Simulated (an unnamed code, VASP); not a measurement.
**TiNb in VASP and in the unnamed code**

The input INCAR:

```
SYSTEM = TiNb
  PREC = Accurate
  ENCUT = 400
  EDIFF = 1E-6
  ISMEAR = 0
  SIGMA = 0.1
  LREAL = .FALSE.
  LASPH = .TRUE.
  NELM = 200
  ALGO = Normal
  ISIF = 2
  LWAVE = .FALSE.
  LCHARG = .FALSE.
  ISPIN = 2
  MAGMOM = 1 1
  LORBIT = 11
  LMAXMIX = 4
  LDIPOL = .TRUE.
  IDIPOL = 3
  DIPOL = 0.5 0.5 0.294
  GGA = PE
  NBANDS = 24
  GGA_COMPAT = .FALSE.
  NELMDL = -8
```

Contents of KPOINTS:

```
Automatic mesh
0
G
  6 6 1
  0 0 0
```

Contents of POSCAR:

```
TiNb
1.0
    3.5726833880      0.0000000000      0.0000000000
    0.0000000000      3.5726833880      0.0000000000
    0.0000000000      0.0000000000     23.8000000000
Ti Nb
1 1
Direct
    0.5000000000      0.5000000000      0.2941176471
    0.0000000000      0.0000000000      0.2941176471
```

Input for the unnamed code:

```yaml
crystal:
  lattice:
    - [3.572683388, 0.0, 0.0]
    - [0.0, 3.572683388, 0.0]
    - [0.0, 0.0, 23.8]
  atoms:
    - { symbol: Ti, position: [0.5, 0.5, 0.2941176471], spin: 1.0 }
    - { symbol: Nb, position: [0.0, 0.0, 0.2941176471], spin: 1.0 }
  periodic: [true, true, false]
basis:
  ecutwfc: 420
kpoints:
  mp_grid: { grid: [6, 6, 1] }
hamiltonian:
  xc: pbe
scf:
  occupations: { method: gaussian, width: 0.1 }
  lower_state_search: "off"
output:
  forces: true
  stress: true
  eigenvalues: true
  populations: true
magnetization:
  spin_polarized: true
```

Alike in both runs: task single point; functional PBE; k mesh 6 × 6 × 1; occupations gaussian, width 0.1 eV; collinear spin.

```csv
,VASP,unnamed code
version,VASP 6.6.1,unnamed code
potentials or method,"VASP PAW PBE potentials, release 64 (Ti_sv, Nb_sv)","scalar-relativistic, plane waves, PAW"
plane-wave cutoff (eV),400,420
valence electrons in the cell,25,25
```

|  | VASP | unnamed code | unnamed code less VASP |
| --- | --- | --- | --- |
| gap on the k mesh at the Fermi level (eV) | none | none | - |
| net moment per atom (μB) | 0.00 | 0.00 | -0.001 |

A gap of «none» marks a metal or a gap that the smearing closes. The unnamed code's warnings: seeded moment not kept.

Time and hardware:

|  | VASP | unnamed code |
| --- | --- | --- |
| wall time | not given | 12 s |
| run on | 1 core | 1 thread |
| processor | Intel Xeon 8481C | Arm Neoverse V2 |
| launch command | `mpirun -np 1 vasp_std > vasp.out` | `dft run input.yaml --threads 1 --pin off --max-ram 2048MiB --backend cpu --events-out ev --progress --plain --runs-dir out` |

Each time is that of a single run on a host shared with other jobs, which can slow it. A run may also have computed things that aren't shown. The unnamed code was a development build.
